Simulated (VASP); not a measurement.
# Bi: single point with PBE+D3(BJ)

The system is Bi.

```
Bi
1.0
     2.26659    1.30862    3.88630
    -2.26659    1.30862    3.88630
     0.00000   -2.61724    3.88630
Bi
2
Direct
  0.23710 0.23710 0.23710
  0.76290 0.76290 0.76290
```

- Program: VASP 6.6.1
- Task: single point
- Functional: PBE
- Dispersion: D3(BJ)
- Potentials or basis: VASP PAW PBE potentials, release 64 (Bi_d)
- Cutoff: 520 eV
- k mesh: 12 × 12 × 12
- Occupations: gaussian, width 0.1 eV
- Spin: no spin polarisation
- Dipole correction: no
- Further INCAR settings: ALGO = Normal; EDIFF = 1e-06; NBANDS = 22

```
Pressure                   : -0.1 GPa
Largest force              : 0.006 eV/Å
Band gap on the k mesh     : zero (bands 15 and 16 overlap by 0.19 eV)
Dispersion energy per atom : -0.462 eV
```

Forces on the atoms (eV/Å):
```
Bi   0.000  0.000  0.006
Bi   0.000  0.000 -0.006
```

Levels at points of the mesh, in eV from the Fermi level:
```csv
k point,band 11,band 12,band 13,band 14,band 15,band 16,band 17,band 18,band 19,band 20
"(0.00, 0.00, 0.00)",-13.15,-7.41,-1.50,-1.23,-1.23,2.75,3.05,3.05,5.52,5.70
"(0.50, 0.00, 0.00)",-11.14,-10.62,-1.13,-1.00,-0.26,-0.25,0.38,0.79,7.73,8.52
"(0.50, 0.50, 0.00)",-11.27,-9.41,-4.82,-3.10,-2.97,2.47,5.02,5.37,6.94,9.66
"(0.50, 0.50, 0.50)",-11.72,-10.14,-0.81,-0.52,-0.52,0.52,0.52,0.57,7.29,9.00
```

Run time: 110 s on 1 thread of Intel(R) Xeon(R) Platinum 8488C (Sapphire Rapids), with other jobs on the host, peak memory 0.37 GiB.

Caveat: spin-orbit coupling is left out, which moves the levels of the heavy elements.
